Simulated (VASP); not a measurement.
Set up this calculation in VASP 6.6.1, as the native input.

```
Task                   : single point
Functional             : LDA
Potentials or basis    : VASP PAW LDA potentials, release 64 (Ac, Si)
Cutoff                 : 500 eV
k mesh                 : 8 × 8 × 8
Occupations            : gaussian, width 0.05 eV
Spin                   : no spin polarisation
Dipole correction      : no
Further INCAR settings : ALGO = Normal; EDIFF = 1e-06; NBANDS = 23
```

The structure of AcSi lies in POSCAR:

```
AcSi
1.0
    2.3688841087     -5.8630514278      0.0000000000
    2.3688841087      5.8630514278      0.0000000000
    0.0000000000      0.0000000000      4.0971287311
Ac Si
2 2
Direct
    0.8583173106      0.1416826894      0.2500000000
    0.1416826894      0.8583173106      0.7500000000
    0.5643013471      0.4356986529      0.2500000000
    0.4356986529      0.5643013471      0.7500000000
```

The input as run:

INCAR

```
  ALGO = Normal
  EDIFF = 1E-6
  ENCUT = 500
  GGA_COMPAT = F
  ISIF = 2
  ISMEAR = 0
  LASPH = T
  LCHARG = T
  LELF = T
  LMAXMIX = 6
  LREAL = F
  LVHAR = T
  LWAVE = F
  NBANDS = 23
  NELM = 200
  PREC = Accurate
  SIGMA = 0.05
```

KPOINTS

```
k-points
0
Gamma
  8 8 8
```

Potentials or basis: VASP PAW LDA potentials, release 64 (Ac, Si).

Launch:

```bash
$ cat potpaw_LDA.64/Ac/POTCAR potpaw_LDA.64/Si/POTCAR > POTCAR
$ mpirun -np 1 vasp_std > vasp.out
```

It gave:

The pressure is -3.5 GPa and the largest force is 0.061 eV/Å. The band gap on the k mesh is zero (bands 15 and 16 overlap by 1.31 eV).

Caveat: the cell stands under tension; spin-orbit coupling is left out, which moves the levels of the heavy elements.

It took 9.7 min on 1 thread of Intel Xeon 8259CL, with other jobs on the host, peak memory 0.4 GiB.
